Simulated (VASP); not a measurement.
Wanted: the native input for a VASP 6.6.1 run.

```
Task                   : single point
Functional             : PBE
Potentials or basis    : VASP PAW PBE potentials, release 64 (Sn_d, H)
Cutoff                 : 520 eV
k mesh                 : 1 × 1 × 1
Occupations            : gaussian, width 0.05 eV
Spin                   : no spin polarisation
Dipole correction      : no
Further INCAR settings : LREAL = Auto; ALGO = Normal; EDIFF = 1e-06; NBANDS = 99
```

The structure of Sn10H18 lies in POSCAR:

```
Sn5H9
1.0
   16.6000000000      0.0000000000      0.0000000000
    0.0000000000     16.9000000000      0.0000000000
    0.0000000000      0.0000000000     17.2000000000
Sn H
10 18
Direct
    0.4993542498      0.4024334300      0.3075839080
    0.5009180446      0.4003142882      0.6929234312
    0.6127004150      0.3089756246      0.6087762235
    0.5969303957      0.6939291893      0.5935451887
    0.5022589486      0.5916400481      0.5021807738
    0.5984975467      0.4937312427      0.4063623110
    0.3006361132      0.4024255625      0.4993783420
    0.6998881114      0.4003079323      0.5008869233
    0.3878453038      0.3108180634      0.3917517380
    0.4029783281      0.4937310244      0.5950630006
    0.5574911935      0.3424147984      0.2484187532
    0.4471819542      0.4661233269      0.2470409490
    0.5531446968      0.4628622005      0.7546065914
    0.4420624863      0.3399146047      0.7509925352
    0.5614766975      0.2354479534      0.5593467232
    0.6783143544      0.2623116290      0.6720979839
    0.5374161478      0.7535669001      0.6511233976
    0.6565744697      0.7535787658      0.5361040598
    0.6589048634      0.6391976360      0.6533418348
    0.4407538793      0.6487305352      0.4428246645
    0.6593177873      0.5533789440      0.3487023275
    0.2393378299      0.3424009256      0.5554864330
    0.2378980039      0.4661101299      0.4490275643
    0.7600534388      0.3399033533      0.4440866686
    0.7638060021      0.4628517685      0.5512903804
    0.4394570444      0.2378019462      0.4415541512
    0.3224577652      0.2635373400      0.3286475736
    0.3432264289      0.5533789867      0.6537537960
```

One way to write it, as run:

INCAR

```
PREC = Accurate
ENCUT = 520
EDIFF = 1E-6
ISMEAR = 0
SIGMA = 0.05
LREAL = Auto
LASPH = T
NELM = 80
ALGO = Normal
ISIF = 2
LWAVE = F
LCHARG = F
GGA = PE
NBANDS = 99
```

KPOINTS

```
Automatic mesh
0
Gamma
  1 1 1
```

Potentials or basis: VASP PAW PBE potentials, release 64 (Sn_d, H).

Command:

```bash
$ cat potpaw_PBE.64/Sn_d/POTCAR potpaw_PBE.64/H/POTCAR > POTCAR
$ mpirun -np 1 vasp_gam > vasp.out
```

Results of the run:

```json
{"Largest force": "0.041 eV/Å", "Gap between the frontier levels": "3.55 eV"}
```

Caveat: spin-orbit coupling is left out, which moves the levels of the heavy elements.

It took 23 min on 1 thread of Intel(R) Xeon(R) Platinum 8259CL CPU @ 2.50GHz (Skylake/Cascade Lake), with other jobs on the host, peak memory 2.8 GiB.
